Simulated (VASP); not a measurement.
# ErCl (P4/mmm) in VASP: further runs

ErCl is run at these levels: PBE; tasks: single point, relaxation of cell and atoms.

Everything below comes from runs of VASP 6.6.1. Logs are shortened: lines on timing, memory, paths and dates and some standing lists are left out, and cuts for length are marked.

**1. The cell of the first run**

Symmetry: P4/mmm, No. 123, tetragonal system. Conventional cell: a = 3.691 Å, b = 3.691 Å, c = 4.097 Å, α = 90.00°, β = 90.00°, γ = 90.00°. Er (site symmetry 4/mmm) has 8 Cl at 3.32 Å and 6 Er at 3.69 to 4.10 Å within 4.4 Å. Within 4.4 Å of Cl (site symmetry 4/mmm) lie 8 Er at 3.32 Å and 6 Cl at 3.69 to 4.10 Å.

The cell was generated, and may not be a known phase.

**2. Single point, PBE**

The input, INCAR:

```
PREC = Accurate ; ENCUT = 690
EDIFF = 1E-6 ; ISMEAR = 0
SIGMA = 0.1 ; LREAL = False
LASPH = True ; NELM = 300
ALGO = All ; ISIF = 2
LWAVE = False ; LCHARG = False
GGA = PE ; NBANDS = 22
GGA_COMPAT = False ; LMAXMIX = 6
ISEARCH = 1 ; KPAR = 4
```

The input, KPOINTS:

```
regular mesh
0
Gamma
  6 6 4
```

The input, POSCAR:

```
ErCl
1.0
    3.6907690100      0.0000000000      0.0000000000
    0.0000000000      3.6907690100      0.0000000000
    0.0000000000      0.0000000000      4.0969590800
Er Cl
1 1
Direct
    0.5000000000      0.5000000000      0.5000000000
    0.0000000000      0.0000000000      0.0000000000
```

Potentials or basis: VASP PAW PBE potentials, release 64 (Er, Cl).

The run is started by

```
> cat potpaw_PBE.64/Er/POTCAR potpaw_PBE.64/Cl/POTCAR > POTCAR
> mpirun -np 4 vasp_std > vasp.out
```

OUTCAR:

```text
PREC = Accurate
   ENCUT = 690
   EDIFF = 1E-6
   ISMEAR = 0
   LREAL = False
   LASPH = True
   NELM = 300
   ISIF = 2
   GGA = PE

 ion  position               nearest neighbor table
   1  0.500  0.500  0.500-
   2  0.000  0.000  0.000-

  LATTYP: Found a simple tetragonal cell.
 ALAT       =     3.6907690100
 C/A-ratio  =     1.1100556737

  Lattice vectors:

 A1 = (   3.6907690100,   0.0000000000,   0.0000000000)
 A2 = (   0.0000000000,   3.6907690100,   0.0000000000)
 A3 = (   0.0000000000,   0.0000000000,   4.0969590800)

Analysis of symmetry for initial positions (statically):
=====================================================================
 Subroutine PRICEL returns:
 Original cell was already a primitive cell.

 Routine SETGRP: Setting up the symmetry group for a
 simple tetragonal supercell.

 Subroutine GETGRP returns: Found 16 space group operations
 (whereof 16 operations were pure point group operations)
 out of a pool of 16 trial point group operations.

The static configuration has the point symmetry D_4h.

Analysis of symmetry for dynamics (positions and initial velocities):
=====================================================================
 Subroutine PRICEL returns:
 Original cell was already a primitive cell.

 Routine SETGRP: Setting up the symmetry group for a
 simple tetragonal supercell.

 Subroutine GETGRP returns: Found 16 space group operations
 (whereof 16 operations were pure point group operations)
 out of a pool of 16 trial point group operations.

The dynamic configuration has the point symmetry D_4h.

 Subroutine INISYM returns: Found 16 space group operations
 (whereof 16 operations are pure point group operations),
 and found     1 'primitive' translations

----------------------------------------------------------------------------------------

                                     Primitive cell

  volume of cell :      55.8079

  direct lattice vectors                    reciprocal lattice vectors
     3.690769010  0.000000000  0.000000000     0.270946244  0.000000000  0.000000000
     0.000000000  3.690769010  0.000000000     0.000000000  0.270946244  0.000000000
     0.000000000  0.000000000  4.096959080     0.000000000  0.000000000  0.244083473

  length of vectors
     3.690769010  3.690769010  4.096959080     0.270946244  0.270946244  0.244083473

  position of ions in fractional coordinates (direct lattice)
[... 75 lines left out ...]
   LSORBIT =      F    spin-orbit coupling
   LASPH  =      T    aspherical Exc in radial PAW
   ENCUT  =  690.0 eV  50.71 Ry    7.12 a.u.   7.90  7.90  8.77*2*pi/ulx,y,z
   NELM   =    300;   NELMIN=  2; NELMDL= -5     # of ELM steps
   EDIFF  = 0.1E-05   stopping-criterion for ELM
   LREAL  =      F    real-space projection
   EDIFFG = 0.1E-04   stopping-criterion for IOM
   NSW    =      0    number of steps for IOM
   IBRION =     -1    ionic relax: 0-MD 1-quasi-New 2-CG
   NFREE  =      0    steps in history (QN), initial steepest desc. (CG)
   ISIF   =      2    stress and relaxation
   ISYM   =      2    0-nonsym 1-usesym 2-fastsym
   POTIM  = 0.5000    time-step for ionic-motion
   TEBEG  =    0.0;   TEEND  =   0.0 temperature during run
   PSTRESS=    0.0 pullay stress
   NELECT =      29.0000    total number of electrons
   NUPDOWN=      -1.0000    fix difference up-down
   EMIN   =  10.00;   EMAX   =-10.00  energy-range for DOS
   EFERMI =   0.00;   METHOD = LEGACY
   ISMEAR =     0;   SIGMA  =   0.10  broadening in eV -4-tet -1-fermi 0-gaus
   EFERMI_NEDOS =   21; number of points for ismear=-14 and -15
   IALGO  =     58    algorithm
   IMIX   =      4    mixing-type and parameters
     AMIX     =   0.40;   BMIX     =  1.00
     AMIX_MAG =   1.60;   BMIX_MAG =  1.00
  volume/ion in A,a.u.               =      27.90       188.31
  Fermi-wavevector in a.u.,A,eV,Ry     =   1.316161  2.487184 23.569100  1.732280
  Thomas-Fermi vector in A             =   2.446293
   LORBIT       =      0    0 simple, 1 ext, 2 COOP (PROOUT), +10 PAW based schemes
   GGA     = PE    functional components
   LHFCALC =     F    Hartree Fock is set to
   AEXX    =    0.0000 exact exchange contribution
   IVDW    =     0    specifies the selected vdW correction
   LEPSILON=     F    determine dielectric tensor
   LRPA    =     F    only Hartree local field effects (RPA)
 non-spin polarized calculation
 Gauss-broadening in eV      SIGMA  =   0.10
  energy-cutoff  :      690.00
  volume of cell :       55.81
 maximum number of plane-waves:      2311
 NGX is ok and might be reduce to    32

 number of electron      28.9999993 magnetization

 Free energy of the ion-electron system (eV)
  ---------------------------------------------------
  ext. energy  EPLUGINS =         0.00000000
  ---------------------------------------------------
  free energy    TOTEN  =        -7.90597714 eV

  energy without entropy =       -7.73136930  energy(sigma->0) =       -7.81867322

 E-fermi :   4.1919     XC(G=0):  -9.3860

 val. band max:        4.1753046066   @ k =   0.5000   0.0000   0.5000
 cond. band min:       4.2437125172   @ k =   0.5000   0.3333   0.0000
 fundamental gap:      0.0684079106
 Fermi energy:         4.1918868977

 k-point     1 :       0.0000    0.0000    0.0000
  band No.  band energies     occupation
      1     -44.5580      2.00000
      2     -19.1014      2.00000
      3     -18.9561      2.00000
      4     -18.9561      2.00000
      5     -13.4705      2.00000
      6      -1.3812      2.00000
[... 589 lines left out ...]
     21       9.1389      0.00000
     22       9.8225      0.00000

 [... further k-points ...]

------------------------ aborting loop because EDIFF is reached ----------------------------------------

  FORCE on cell =-STRESS in cart. coord.  units (eV):
  Direction    XX          YY          ZZ          XY          YZ          ZX
  --------------------------------------------------------------------------------------
  -------------------------------------------------------------------------------------
  Total       -1.1093868     -1.1093868     -0.4647057      0.0000000      0.0000000     -0.0000000
  in kB      -31.8491784    -31.8491784    -13.3411497      0.0000000      0.0000000     -0.0000000
  external PRESSURE =     -25.6798355 kB  Pullay stress =       0.0000000 kB

 VOLUME and BASIS-vectors are now :
 -----------------------------------------------------------------------------
  energy-cutoff  :      690.00
  volume of cell :       55.81
      direct lattice vectors                 reciprocal lattice vectors
     3.690769010  0.000000000  0.000000000     0.270946244  0.000000000  0.000000000
     0.000000000  3.690769010  0.000000000     0.000000000  0.270946244  0.000000000
     0.000000000  0.000000000  4.096959080     0.000000000  0.000000000  0.244083473

 POSITION                                       TOTAL-FORCE (eV/Angst)
 -----------------------------------------------------------------------------------
      1.84538      1.84538      2.04848         0.000000      0.000000      0.000000
      0.00000      0.00000      0.00000         0.000000      0.000000      0.000000
 -----------------------------------------------------------------------------------
    total drift:                                0.000000      0.000000     -0.000000

  FREE ENERGIE OF THE ION-ELECTRON SYSTEM (eV)
  ---------------------------------------------------
  free  energy   TOTEN  =        -7.9059771365 eV

  energy  without entropy=       -7.7313656200  energy(sigma->0) =       -7.81867138
```

OSZICAR:

```text
N       E                     dE             d eps       ncg     rms           ort
DAV:   1     0.240997295892E+03    0.24100E+03   -0.14013E+04   660   0.979E+03
DAV:   2     0.376261117466E+02   -0.20337E+03   -0.18793E+03   660   0.868E+02
DAV:   3    -0.371596034841E+01   -0.41342E+02   -0.40134E+02   660   0.188E+02
[... 12 lines left out ...]
CGA:  83    -0.790597027886E+01   -0.15902E-05   -0.16161E-05   660   0.104E-04   0.714E-06
CGA:  84    -0.790597214359E+01   -0.18647E-05   -0.18760E-05   660   0.211E-04  -0.128E-05
CGA:  85    -0.790597360594E+01   -0.14623E-05   -0.15266E-05   660   0.556E-05   0.798E-06
CGA:  86    -0.790597471726E+01   -0.11113E-05   -0.11149E-05   660   0.122E-04  -0.846E-07
CGA:  87    -0.790597668853E+01   -0.19713E-05   -0.19760E-05   660   0.111E-04  -0.976E-06
SDA:  88    -0.790597713650E+01   -0.44797E-06   -0.50792E-06   660   0.430E-05   0.545E-06
   1 F= -.79059771E+01 E0= -.78186714E+01  d E =-.174612E+00
```

stdout:

```text
POSCAR found type information on POSCAR ErCl
 POSCAR found :  2 types and       2 ions
 scaLAPACK will be used
 LDA part: xc-table for (Slater+PW92), standard interpolation
 POSCAR, INCAR and KPOINTS ok, starting setup
 FFT: planning ... GRIDC
 FFT: planning ... GRID_SOFT
[... 95 lines left out ...]
 gam= 0.613 g(H,U,f)=  0.142E-02 0.174E-02 0.677E-03 ort(H,U,f) = 0.787E-03-0.506E-03-0.314E-03
 gam= 0.613 trial= 0.152  step=  0.0977 mean=  0.1522
 gam= 0.631 g(H,U,f)=  0.127E-02 0.793E-03 0.358E-03 ort(H,U,f) = 0.111E-02-0.929E-03-0.211E-03
 gam= 0.631 trial= 0.147  step=  0.2185 mean=  0.1468
 gam= 1.301 g(H,U,f)=  0.923E-03 0.149E-02 0.735E-03 ort(H,U,f) = 0.119E-02-0.763E-03-0.420E-03
 gam= 1.301 trial= 0.154  step=  0.1596 mean=  0.1540
 gam= 1.194 g(H,U,f)=  0.130E-02 0.173E-02 0.722E-03 ort(H,U,f) = 0.643E-03-0.465E-03-0.146E-03
 gam= 1.194 t
```

Wall time 92 s (4 MPI ranks of Intel Xeon Platinum 8375C at 2.90GHz (Ice Lake), shared host); peak memory 0.26 GiB.

What came out:

```
Free energy            : -7.9060 eV
Pressure               : -2.6 GPa
Band gap on the k mesh : zero (an odd number of electrons rules out a gap without spin polarisation)
```

Caveat: the k points lie up to 0.38 Å⁻¹ apart, too coarse for converged energies and pressures of a metal; spin-orbit coupling is left out, which moves the levels of the heavy elements; an odd number of electrons without spin polarisation forces a metal; a magnetic or distorted state may lie lower; the run has no spin polarisation; semilocal functionals describe open f shells poorly, which spoils levels, moments and volumes. With open d or f shells a metallic result of PBE can be an artefact of self-interaction; +U or a hybrid may open a gap.

**3. Relaxation of cell and atoms, PBE**

The input, INCAR:

```
PREC = Accurate ; ENCUT = 690
EDIFF = 1E-7 ; ISMEAR = 0
SIGMA = 0.1 ; LREAL = F
LASPH = T ; NELM = 300
ALGO = All ; ISIF = 3
LWAVE = F ; LCHARG = F
GGA = PE ; IBRION = 2
NSW = 90 ; EDIFFG = -0.04
GGA_COMPAT = F ; NELMIN = 4
LMAXMIX = 6 ; ISEARCH = 1
KPAR = 4
```

KPOINTS is that of step 2.

POSCAR is that of step 2.

Potentials or basis: VASP PAW PBE potentials, release 64 (Er, Cl).

The run is started by

```
> cat potpaw_PBE.64/Er/POTCAR potpaw_PBE.64/Cl/POTCAR > POTCAR
> mpirun -np 4 vasp_std > vasp.out
```

It took 28 min on 4 MPI ranks of AMD EPYC 7R43 (Zen 3), shared host; peak memory 0.24 GiB.

The run converged. Its results:

```yaml
Free_energy: -8.0175 eV
Relaxed_volume: 22.63 Å³/atom
Relaxed_cell: a = 3.385 Å, b = 3.385 Å, c = 3.951 Å, α = 90.00°, β = 90.00°, γ = 90.00°
Space_group_after_relaxing_to_0.1_Å: P4/mmm (No. 123)
Energy_gained_by_relaxing: 55.8 meV/atom
Ionic_steps: 6
Pressure_after_relaxing: 0.1 GPa
Band_gap_on_the_k_mesh: zero (an odd number of electrons rules out a gap without spin polarisation)
```

Stress tensor (GPa, compression positive):
```
0.02 0.00 0.00
0.00 0.02 0.00
0.00 0.00 0.15
```

The path:
```
step  energy change (eV)  largest force (eV/Å)  pressure (GPa)  volume (Å³)
   1              0.0000                0.0000           -2.56        55.81
   2             -0.0569                0.0000           -2.01        52.28
   3             -0.1028                0.0000           -0.89        47.88
   4             -0.0327                0.0000            4.76        39.79
   5             -0.1102                0.0000           -0.36        46.30
   6             -0.1115                0.0000            0.06        45.27
```

Final structure:
```
CELL_PARAMETERS angstrom
3.38490 0.00000 0.00000
0.00000 3.38490 0.00000
0.00000 0.00000 3.95067
ATOMIC_POSITIONS crystal
Er 0.50000 0.50000 0.50000
Cl 0.00000 0.00000 0.00000
```

Levels at points of the mesh, in eV from the Fermi level:
| k point | band 12 | band 13 | band 14 | band 15 | band 16 | band 17 | band 18 |
| --- | --- | --- | --- | --- | --- | --- | --- |
| (0.00, 0.00, 0.00) | -0.18 | -0.13 | -0.13 | -0.06 | -0.04 | 0.01 | 0.01 |
| (0.50, 0.00, 0.00) | -0.11 | -0.09 | -0.02 | 0.01 | 0.43 | 2.64 | 2.97 |
| (0.50, 0.50, 0.00) | -0.15 | -0.04 | -0.04 | -0.02 | -0.01 | 0.01 | 1.23 |
| (0.00, 0.00, 0.50) | -0.13 | -0.07 | -0.03 | -0.03 | 0.23 | 1.34 | 2.76 |
| (0.50, 0.00, 0.50) | -0.13 | -0.05 | -0.04 | -0.01 | 0.01 | 1.24 | 2.73 |
| (0.50, 0.50, 0.50) | -0.10 | -0.06 | -0.06 | -0.03 | 2.85 | 3.14 | 3.69 |

Caveat: the k points lie up to 0.40 Å⁻¹ apart in the final cell, too coarse for converged energies and pressures of a metal; the volume moved by over 15 % at a fixed basis, so the end points are rough; spin-orbit coupling is left out, which moves the levels of the heavy elements; an odd number of electrons without spin polarisation forces a metal; a magnetic or distorted state may lie lower; the run has no spin polarisation; semilocal functionals describe open f shells poorly, which spoils levels, moments and volumes.

**4. Single point, PBE**

This run uses another cell than the first one, of 22.41 Å³/atom.

The input, INCAR:

```
ALGO = All
EDIFF = 1E-6
ENCUT = 690
GGA = PE
GGA_COMPAT = False
ISEARCH = 1
ISIF = 2
ISMEAR = 0
KPAR = 4
LASPH = True
LCHARG = False
LMAXMIX = 6
LREAL = False
LWAVE = False
NBANDS = 22
NELM = 300
PREC = Accurate
SIGMA = 0.1
```

The input, KPOINTS:

```
k-points
0
Gamma
  6 6 4
```

The input, POSCAR:

```
ErCl
1.0
    3.3150929259      0.0000000000      0.0000000000
    0.0000000000      3.3150929259      0.0000000000
    0.0000000000      0.0000000000      4.0778194485
Er Cl
1 1
Direct
    0.5000000000      0.5000000000      0.5000000000
    0.0000000000      0.0000000000      0.0000000000
```

The run is started by

```
> cat potpaw_PBE.64/Er/POTCAR potpaw_PBE.64/Cl/POTCAR > POTCAR
> mpirun -np 4 vasp_std > vasp.out
```

Run time: 79 s. Hardware: 4 MPI ranks of Intel Xeon Platinum 8488C (Sapphire Rapids), shared host; peak memory 0.23 GiB.

Results (log left out):

```
Free energy            : -8.0075 eV
Pressure               : 0.9 GPa
Band gap on the k mesh : zero (an odd number of electrons rules out a gap without spin polarisation)
```

Stress tensor (GPa, compression positive):
```
 1.46  0.00  0.00
 0.00  1.46  0.00
 0.00  0.00 -0.09
```

Levels at points of the mesh, in eV from the Fermi level:
| k point | band 11 | band 12 | band 13 | band 14 | band 15 | band 16 | band 17 | band 18 | band 19 | band 20 |
| --- | --- | --- | --- | --- | --- | --- | --- | --- | --- | --- |
| (0.00, 0.00, 0.00) | -0.20 | -0.12 | -0.12 | -0.07 | -0.06 | -0.05 | 0.02 | 0.02 | 4.33 | 4.33 |
| (0.50, 0.00, 0.00) | -0.19 | -0.11 | -0.08 | -0.02 | 0.02 | 0.39 | 2.69 | 3.38 | 4.08 | 4.39 |
| (0.50, 0.50, 0.00) | -0.16 | -0.16 | -0.03 | -0.03 | -0.01 | -0.01 | 0.01 | 1.03 | 1.03 | 7.57 |
| (0.00, 0.00, 0.50) | -0.13 | -0.13 | -0.06 | -0.03 | -0.03 | 0.19 | 0.98 | 3.00 | 5.11 | 5.33 |
| (0.50, 0.00, 0.50) | -0.17 | -0.15 | -0.04 | -0.03 | -0.01 | 0.03 | 1.38 | 2.96 | 3.67 | 4.32 |
| (0.50, 0.50, 0.50) | -0.11 | -0.11 | -0.06 | -0.06 | -0.01 | 2.72 | 2.87 | 3.93 | 3.93 | 4.32 |

Caveat: the k points lie up to 0.39 Å⁻¹ apart, too coarse for converged energies and pressures of a metal; spin-orbit coupling is left out, which moves the levels of the heavy elements; an odd number of electrons without spin polarisation forces a metal; a magnetic or distorted state may lie lower; the run has no spin polarisation; semilocal functionals describe open f shells poorly, which spoils levels, moments and volumes. Spin polarisation is off, so any magnetic state and its effect on volume and gap are missing.

**5. Overview**

```tsv
task	cell	second try	gap on the mesh (eV)	pressure (GPa)
single point	a = 3.691, b = 3.691, c = 4.097 Å, 2 atoms	not_converged	none	-2.6
relaxation of cell and atoms	relaxed from a = 3.691, b = 3.691, c = 4.097 Å, 2 atoms	crashed	none	0.1
single point	a = 3.315, b = 3.315, c = 4.078 Å, 2 atoms	not_converged	none	0.9
```

Alike in all rows: level PBE; potentials or basis VASP PAW PBE potentials, release 64 (Er, Cl); no spin polarisation; k mesh 6 × 6 × 4; cutoff (eV) 690; smearing gaussian 0.1 eV.

Caveats: all runs use coarse meshes; spin-orbit coupling is left out, which moves the levels of the heavy elements; an odd number of electrons without spin polarisation forces a metal; a magnetic or distorted state may lie lower; the run has no spin polarisation; semilocal functionals describe open f shells poorly, which spoils levels, moments and volumes; the volume moved by over 15 % at a fixed basis, so the end points are rough (at least some runs).

Absolute energies hang on the potentials; compare differences alone.

The gap in the log of VASP goes by the Fermi energy; the results here count the filled bands.